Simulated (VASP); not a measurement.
The system is HgTe.

```
Hg Te
1.0
     4.65544    0.00000    0.00000
    -2.32772    4.03173    0.00000
     0.00000    0.00000   10.42319
Hg Te
3 3
Direct
  0.31614 0.31614 0.00000
  0.00000 0.68386 0.66667
  0.68386 0.00000 0.33333
  0.48557 0.48557 0.50000
  0.00000 0.51443 0.16667
  0.51443 0.00000 0.83333
```

* Program: VASP 6.6.1
* Task: relaxation of cell and atoms
* Functional: PBEsol
* Potentials or basis: VASP PAW PBE potentials, release 64 (Hg, Te)
* Cutoff: 600 eV
* k mesh: 6 × 6 × 4
* Occupations: gaussian, width 0.02 eV
* Spin: no spin polarisation

At the start: pressure -1.5 GPa; volume 32.61 Å³/atom.

Task: How do energy, volume and symmetry change on relaxing?

Result: Over 22 steps the energy falls by 19.0 meV/atom and the volume is 29.93 Å³/atom (-8.2 %); space group P3_121 (No. 152, to 0.05 Å).

Step by step:
| step | energy change (eV) | largest force (eV/Å) | pressure (GPa) | volume (Å³) |
| --- | --- | --- | --- | --- |
| 1 | 0.0000 | 0.0395 | -1.51 | 195.64 |
| 2 | -0.0325 | 0.3391 | 0.44 | 187.08 |
| 3 | -0.0345 | 0.2763 | 0.03 | 188.68 |
| 4 | -0.0452 | 0.2414 | 0.00 | 187.67 |
| 5 | -0.0695 | 0.1457 | 0.06 | 184.67 |
| 6 | -0.0844 | 0.1268 | 0.28 | 178.77 |
| 7 | -0.0870 | 0.1441 | -0.64 | 181.40 |
| 8 | -0.0888 | 0.1145 | -0.28 | 180.38 |
| 9 | -0.0954 | 0.0987 | -0.15 | 179.87 |
| 10 | -0.1037 | 0.0616 | 0.11 | 178.63 |
| 11 | -0.1040 | 0.0516 | 0.19 | 178.30 |
| 12 | -0.1079 | 0.0397 | -0.19 | 179.65 |
| 13 | -0.1081 | 0.0513 | -0.30 | 180.10 |
| 14 | -0.1110 | 0.0353 | -0.19 | 179.82 |
| 15 | -0.1135 | 0.0067 | 0.03 | 179.31 |
| 16 | -0.1136 | 0.0092 | 0.06 | 179.21 |
| 17 | -0.1138 | 0.0097 | 0.01 | 179.47 |
| 18 | -0.1139 | 0.0171 | -0.07 | 179.79 |
| 19 | -0.1140 | 0.0103 | -0.02 | 179.68 |
| 20 | -0.1140 | 0.0101 | -0.01 | 179.64 |
| 21 | -0.1140 | 0.0101 | -0.01 | 179.62 |
| 22 | -0.1140 | 0.0097 | 0.02 | 179.58 |

Final structure:
```yaml
crystal:
  lattice:
    - [4.51736, 0.00000, 0.00000]
    - [-2.25868, 3.91215, 0.00000]
    - [0.00000, 0.00000, 10.16123]
  atoms:
    - { symbol: Hg, position: [0.36047, 0.36047, 0.00000] }
    - { symbol: Hg, position: [0.00000, 0.63953, 0.66667] }
    - { symbol: Hg, position: [0.63953, 0.00000, 0.33333] }
    - { symbol: Te, position: [0.45748, 0.45748, 0.50000] }
    - { symbol: Te, position: [0.00000, 0.54252, 0.16667] }
    - { symbol: Te, position: [0.54252, 0.00000, 0.83333] }
```

Caveat: the PAW data sets were made with another functional, which shifts forces and pressure a little.

Timing: the PBEsol cell relaxation behind this (6 atoms in its input) took 31 min (wall time) on one MPI rank of Intel Xeon Platinum 8488C (Sapphire Rapids). Launch command: `mpirun -np 1 vasp_std > vasp.out`. The host was shared, so the time is rough.
